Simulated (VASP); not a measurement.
# Mg (I4/mmm) in VASP: a series of runs, part 2 of 2

VASP 6.6.1.

## (3) Single point, PBEsol

This run uses another cell than the first one, of 25.81 Å³/atom.

The input, INCAR:

```
SYSTEM = Mg
ALGO = Normal
EDIFF = 1E-6
ENCUT = 520
GGA = PS
ISIF = 2
ISMEAR = 0
LASPH = .TRUE.
LCHARG = .FALSE.
LREAL = .FALSE.
LWAVE = .FALSE.
NBANDS = 7
NELM = 80
PREC = Accurate
SIGMA = 0.15
```

The input, KPOINTS:

```
k-points
0
G
  18 18 18
  0 0 0
```

The input, POSCAR:

```
Mg
1.0
   -1.9495000000      1.9495000000      1.6980524727
    1.9495000000     -1.9495000000      1.6980524727
    1.9495000000      1.9495000000     -1.6980524727
Mg
1
Direct
    0.0000000000      0.0000000000      0.0000000000
```

Potentials or basis: VASP PAW PBE potentials, release 64 (Mg).

Launch:

```sh
$ cat potpaw_PBE.64/Mg/POTCAR > POTCAR
$ mpirun -np 1 vasp_std > vasp.out
```

Run time: 35 s. Hardware: 1 thread of Intel Xeon 8481C, shared host; peak memory 0.21 GiB.

Results (log left out):

```yaml
Free_energy: -1.6521 eV
Pressure: -3.7 GPa
Band_gap_on_the_k_mesh: zero (bands 1 and 2 overlap by 4.29 eV)
```

Stress tensor (GPa, compression positive):
```
-3.80  0.00  0.00
 0.00 -3.80  0.00
 0.00  0.00 -3.54
```

Levels at points of the mesh, in eV from the Fermi level:
| k point | band 1 | band 2 | band 3 | band 4 |
| --- | --- | --- | --- | --- |
| (0.00, 0.00, 0.00) | -6.45 | 10.65 | 12.38 | 12.38 |
| (0.50, 0.00, 0.00) | -1.09 | -0.56 | 7.57 | 7.90 |
| (0.50, 0.50, 0.00) | -1.65 | -1.54 | 9.91 | 10.06 |
| (0.50, 0.50, 0.50) | 2.60 | 2.60 | 3.39 | 3.72 |

Caveat: the cell stands under tension; the PAW data sets were made with another functional, which shifts forces and pressure a little.

## (4) Single point, PBEsol

This run uses another cell than the first one, of 27.88 Å³/atom.

The input, INCAR:

```
SYSTEM = Mg
  PREC = Accurate
  ENCUT = 520
  EDIFF = 1E-7
  ISMEAR = 0
  SIGMA = 0.15
  LREAL = .FALSE.
  LASPH = .TRUE.
  NELM = 80
  ALGO = Normal
  ISIF = 2
  LWAVE = .FALSE.
  LCHARG = .FALSE.
  GGA = PS
  NBANDS = 7
```

The input, KPOINTS:

```
Automatic mesh
0
G
  18 18 18
  0 0 0
```

The input, POSCAR:

```
Mg
1.0
   -1.9495000000      1.9495000000      1.8339000000
    1.9495000000     -1.9495000000      1.8339000000
    1.9495000000      1.9495000000     -1.8339000000
Mg
1
Direct
    0.0000000000      0.0000000000      0.0000000000
```

Potentials or basis: VASP PAW PBE potentials, release 64 (Mg).

Launch:

```sh
$ cat potpaw_PBE.64/Mg/POTCAR > POTCAR
$ mpirun -np 1 vasp_std > vasp.out
```

OUTCAR:

```text
SYSTEM = Mg
   PREC = Accurate
   ENCUT = 520
   EDIFF = 1E-7
   ISMEAR = 0
   LREAL = .FALSE.
   LASPH = .TRUE.
   NELM = 80
   ISIF = 2
   GGA = PS

 ion  position               nearest neighbor table
   1  0.000  0.000  0.000-

  LATTYP: Found a body centered tetragonal cell.
 ALAT       =     3.8990000000
 C/A-ratio  =     0.9407027443

  Lattice vectors:

 A1 = (  -1.9495000000,   1.9495000000,   1.8339000000)
 A2 = (   1.9495000000,  -1.9495000000,   1.8339000000)
 A3 = (   1.9495000000,   1.9495000000,  -1.8339000000)
[... 420 lines left out ...]

 [... further k-points ...]

------------------------ aborting loop because EDIFF is reached ----------------------------------------

  FORCE on cell =-STRESS in cart. coord.  units (eV):
  Direction    XX          YY          ZZ          XY          YZ          ZX
  --------------------------------------------------------------------------------------
  -------------------------------------------------------------------------------------
  Total       -0.8807652     -0.8807652     -0.8985698      0.0000000      0.0000000      0.0000000
  in kB      -50.6160893    -50.6160893    -51.6392912      0.0000000      0.0000000      0.0000000
  external PRESSURE =     -50.9571566 kB  Pullay stress =       0.0000000 kB

 VOLUME and BASIS-vectors are now :
 -----------------------------------------------------------------------------
  energy-cutoff  :      520.00
  volume of cell :       27.88
      direct lattice vectors                 reciprocal lattice vectors
    -1.949500000  1.949500000  1.833900000     0.000000000  0.256476019  0.272643001
     1.949500000 -1.949500000  1.833900000     0.256476019  0.000000000  0.272643001
     1.949500000  1.949500000 -1.833900000     0.256476019  0.256476019  0.000000000

 POSITION                                       TOTAL-FORCE (eV/Angst)
 -----------------------------------------------------------------------------------
      0.00000      0.00000      0.00000        -0.000000      0.000000     -0.000000
 -----------------------------------------------------------------------------------
    total drift:                                0.000000     -0.000000     -0.000000

  FREE ENERGIE OF THE ION-ELECTRON SYSTEM (eV)
  ---------------------------------------------------
  free  energy   TOTEN  =        -1.5935268111 eV

  energy  without entropy=       -1.5874663564  energy(sigma->0) =       -1.59049658
```

OSZICAR:

```text
N       E                     dE             d eps       ncg     rms          rms(c)
DAV:   1    -0.104362569869E+01   -0.10436E+01   -0.71081E+02  7091   0.187E+02
DAV:   2    -0.160338986857E+01   -0.55976E+00   -0.54693E+00  8673   0.985E+00
DAV:   3    -0.160605057250E+01   -0.26607E-02   -0.26591E-02  8820   0.761E-01
DAV:   4    -0.160605607766E+01   -0.55052E-05   -0.55052E-05  9527   0.263E-02
DAV:   5    -0.160605609589E+01   -0.18227E-07   -0.18142E-07  8841   0.985E-04    0.704E-01
DAV:   6    -0.159963090024E+01    0.64252E-02   -0.69665E-04  7609   0.140E-01    0.450E-01
DAV:   7    -0.159352553597E+01    0.61054E-02   -0.30919E-03  7238   0.264E-01    0.266E-02
DAV:   8    -0.159352779577E+01   -0.22598E-05   -0.21499E-05  9254   0.278E-02    0.600E-03
DAV:   9    -0.159352703395E+01    0.76182E-06   -0.79640E-07  8057   0.288E-03    0.451E-04
DAV:  10    -0.159352690747E+01    0.12648E-06   -0.85008E-09  7623   0.489E-04    0.196E-04
DAV:  11    -0.159352681114E+01    0.96325E-07   -0.75774E-10  3787   0.141E-04
   1 F= -.15935268E+01 E0= -.15904966E+01  d E =-.606045E-02
```

stdout:

```text
POSCAR found type information on POSCAR Mg
 POSCAR found :  1 types and       1 ions
 scaLAPACK will be used
 -----------------------------------------------------------------------------
|                                                                             |
|                                                                             |
|     You enforced a specific xc type in the INCAR file but a different       |
|     I HOPE YOU KNOW WHAT YOU ARE DOING!                                     |
|                                                                             |
 -----------------------------------------------------------------------------

 LDA part: xc-table for (Slater+PW92), standard interpolation
 POSCAR, INCAR and KPOINTS ok, starting setup
 FFT: planning ... GRIDC
 FFT: planning ... GRID_SOFT
 FFT: planning ... GRID
 WAVECAR not read
 entering main loop
```

It took 59 s on 1 thread of Intel Xeon 8481C, shared host; peak memory 0.23 GiB.

Results:

```yaml
Free_energy: -1.5935 eV
Pressure: -5.1 GPa
Band_gap_on_the_k_mesh: zero (bands 1 and 2 overlap by 4.15 eV)
```

Caveat: the cell stands under tension; the PAW data sets were made with another functional, which shifts forces and pressure a little.

## (5) Single point, PBEsol

This run uses another cell than the first one, of 26.85 Å³/atom.

The input, INCAR:

```
  PREC = Accurate
  ENCUT = 520
  EDIFF = 1E-6
  ISMEAR = 0
  SIGMA = 0.15
  LREAL = F
  LASPH = T
  NELM = 60
  ALGO = Fast
  ISIF = 2
  LWAVE = F
  LCHARG = T
  GGA = PS
  LELF = T
  LVHAR = T
  NBANDS = 7
```

The input, KPOINTS:

```
Automatic mesh
0
Gamma
  18 18 18
```

The input, POSCAR:

```
Mg
1.0
   -1.9495000000      1.9495000000      1.7659500000
    1.9495000000     -1.9495000000      1.7659500000
    1.9495000000      1.9495000000     -1.7659500000
Mg
1
Direct
    0.0000000000      0.0000000000      0.0000000000
```

Launch:

```sh
$ cat potpaw_PBE.64/Mg/POTCAR > POTCAR
$ mpirun -np 1 vasp_std > vasp.out
```

Run time: 20 s. Hardware: 1 thread of Intel Xeon 8481C, shared host; peak memory 0.21 GiB.

Results (log left out):

```
Free energy            : -1.6253 eV
Pressure               : -4.5 GPa
Band gap on the k mesh : zero (bands 1 and 2 overlap by 4.15 eV)
```

Stress tensor (GPa, compression positive):
```
-4.45  0.00  0.00
 0.00 -4.45  0.00
 0.00  0.00 -4.64
```

Levels at points of the mesh, in eV from the Fermi level:
```csv
k point,band 1,band 2,band 3,band 4,band 5,band 6
"(0.00, 0.00, 0.00)",-6.29,10.87,12.42,12.42,12.71,12.71
"(0.50, 0.00, 0.00)",-1.11,-0.69,7.61,7.78,8.67,9.98
"(0.50, 0.50, 0.00)",-1.49,-1.37,9.21,9.25,10.44,10.85
"(0.50, 0.50, 0.50)",2.78,2.78,3.54,3.85,4.89,6.58
```

Caveat: the cell stands under tension; the PAW data sets were made with another functional, which shifts forces and pressure a little.

## (6) Overview

| cell | gap on the mesh (eV) | pressure (GPa) |
| --- | --- | --- |
| a = 3.203 Å, angles 105.0, 105.0, 118.8°, 1 atom | none | -2.6 |
| a = 3.238 Å, angles 106.0, 106.0, 116.7°, 1 atom | none | -3.7 |
| a = 3.311 Å, angles 107.9, 107.9, 112.7°, 1 atom | none | -5.1 |
| a = 3.274 Å, angles 106.9, 106.9, 114.7°, 1 atom | none | -4.5 |

Alike in all rows: task single point; level PBEsol; potentials or basis VASP PAW PBE potentials, release 64 (Mg); no spin polarisation; k mesh 18 × 18 × 18; cutoff (eV) 520; smearing gaussian 0.15 eV.

Caveats: the PAW data sets were made with another functional, which shifts forces and pressure a little; the cell stands under tension (at least some runs).

Total energies depend on the potentials used, so only differences within one code and one set of settings carry meaning.
